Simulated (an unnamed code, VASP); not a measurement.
# YSe in VASP and in the unnamed code

Contents of INCAR:

```
PREC = Accurate
ENCUT = 520
EDIFF = 1E-6
ISMEAR = 0
SIGMA = 0.15
LREAL = F
LASPH = T
NELM = 60
ALGO = Fast
ISIF = 2
LWAVE = F
LCHARG = F
NBANDS = 16
```

Contents of KPOINTS:

```
Automatic mesh
0
Gamma
  14 14 14
```

Contents of POSCAR:

```
YSe
1.0
    0.0000000000      2.9396875000      2.9396875000
    2.8750000000      0.0646875000      2.8750000000
    2.8750000000      2.8750000000      0.0646875000
Y Se
1 1
Direct
    0.0000000000      0.0000000000      0.0000000000
    0.5000000000      0.5000000000      0.5000000000
```

Input for the unnamed code:

```yaml
crystal:
  lattice:
    - [0.0, 2.9396875, 2.9396875]
    - [2.875, 0.0646875, 2.875]
    - [2.875, 2.875, 0.0646875]
  atoms:
    - { symbol: "Y", position: [0.0, 0.0, 0.0] }
    - { symbol: Se, position: [0.5, 0.5, 0.5] }
basis:
  ecutwfc: 420
kpoints:
  mp_grid: { grid: [14, 14, 14] }
hamiltonian:
  xc: lda
scf:
  occupations: { method: gaussian, width: 0.15 }
output:
  forces: true
  stress: true
  eigenvalues: true
```

Change from the starting cell: strain +0.0450 x Voigt [0, 0, 0, 1, 0, 0], atoms carried along.

Alike in both runs: task single point; functional LDA; k mesh 14 × 14 × 14; occupations gaussian, width 0.15 eV; no spin polarisation.

```csv
,VASP,unnamed code
version,VASP 6.6.1,unnamed code
potentials or method,"VASP PAW LDA potentials, release 64 (Y_sv, Se)","scalar-relativistic, plane waves, PAW"
plane-wave cutoff (eV),520,420
valence electrons in the cell,17,27
```

```csv
,VASP,unnamed code,unnamed code less VASP
gap on the k mesh at the Fermi level (eV),none,none,-
pressure (GPa),-4.5,-4.6,-0.14
"traceless stress, the component that is largest in VASP (GPa)",-0.67,-0.67,+0.002
```

LDA's correlation is that of Perdew and Zunger in VASP and of Perdew and Wang (1992) in the unnamed code. A gap of «none» marks a metal or a gap that the smearing closes. VASP's potentials hold 17 valence electrons a cell and the unnamed code's 27, so a difference there can come from the potentials and not from the codes.
